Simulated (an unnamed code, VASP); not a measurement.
## RuBrCl: VASP beside the unnamed code

File INCAR:

```
SYSTEM = RuBrCl
  PREC = Accurate
  ENCUT = 520
  EDIFF = 1E-7
  ISMEAR = 0
  SIGMA = 0.01
  LREAL = .FALSE.
  LASPH = .TRUE.
  NELM = 100
  ALGO = Normal
  ISIF = 2
  LWAVE = .FALSE.
  LCHARG = .FALSE.
  LDIPOL = .TRUE.
  IDIPOL = 3
  DIPOL = 0.5 0.5 0.300
  GGA = PE
  NBANDS = 21
```

The input KPOINTS:

```
regular mesh
0
G
  12 12 1
  0 0 0
```

Contents of POSCAR:

```
RuBrCl
1.0
    3.6616481188      0.0000000000      0.0000000000
   -1.8308240594      3.1710802906      0.0000000000
    0.0000000000      0.0000000000     29.9556252544
Ru Cl Br
1 1 1
Direct
    0.0000000000      0.0000000000      0.3014584531
    0.3333333333      0.6666666667      0.3431505154
    0.6666666667      0.3333333333      0.2567242459
```

Input for the unnamed code:

```yaml
crystal:
  lattice:
    - [3.6616481188, 0.0, 0.0]
    - [-1.8308240594, 3.1710802906, 0.0]
    - [0.0, 0.0, 29.9556252544]
  atoms:
    - { symbol: Ru, position: [0.0, 0.0, 0.3014584531] }
    - { symbol: Cl, position: [0.3333333333, 0.6666666667, 0.3431505154] }
    - { symbol: Br, position: [0.6666666667, 0.3333333333, 0.2567242459] }
  periodic: [true, true, false]
kpoints:
  mp_grid: { grid: [12, 12, 1] }
  band_path:
    path:
      - [0.0, 0.0, 0.0]
      - [0.5, 0.0, 0.0]
      - [0.3333333333, 0.3333333333, 0.0]
      - [0.0, 0.244792, 0.0]
      - [0.0, 0.229167, 0.0]
      - [0.0, 0.25, 0.0]
    npoints: 1
hamiltonian:
  xc: pbe
scf:
  occupations: { method: fixed }
  n_extra_bands: 4
output:
  forces: true
  stress: true
  eigenvalues: true
```

Alike in both runs: task single point; functional PBE; k mesh 12 × 12 × 1; no spin polarisation.

|  | VASP | unnamed code |
| --- | --- | --- |
| version | VASP 6.6.1 | unnamed code |
| potentials or method | VASP PAW PBE potentials, release 64 (Ru_pv, Cl, Br) | plane waves, PAW |
| plane-wave cutoff (eV) | 520 | 420 |
| occupations | gaussian, width 0.01 eV | fixed |
| valence electrons in the cell | 28 | 30 |

```tsv
	VASP	unnamed code	unnamed code less VASP
gap on the k mesh at the Fermi level (eV)	1.15	1.15	-0.001
rms of the force components (eV/Å)	0.057	0.059	+0.0018
```

Atom by atom the forces differ by 0.002 eV/Å (rms over components). VASP's potentials hold 28 valence electrons a cell and the unnamed code's 30, so a difference there can come from the potentials and not from the codes.

Time and hardware:

- unnamed code: 17 s of wall time on 2 threads of an Arm Neoverse N1, started by `dft run input.yaml --threads 2 --pin off --max-ram 2764MiB --backend cpu --events-out ev --progress --plain --runs-dir out`.

Each time is that of a single run on a shared host, so it is rough. A run may also have computed things that aren't shown. The unnamed code was a development build.
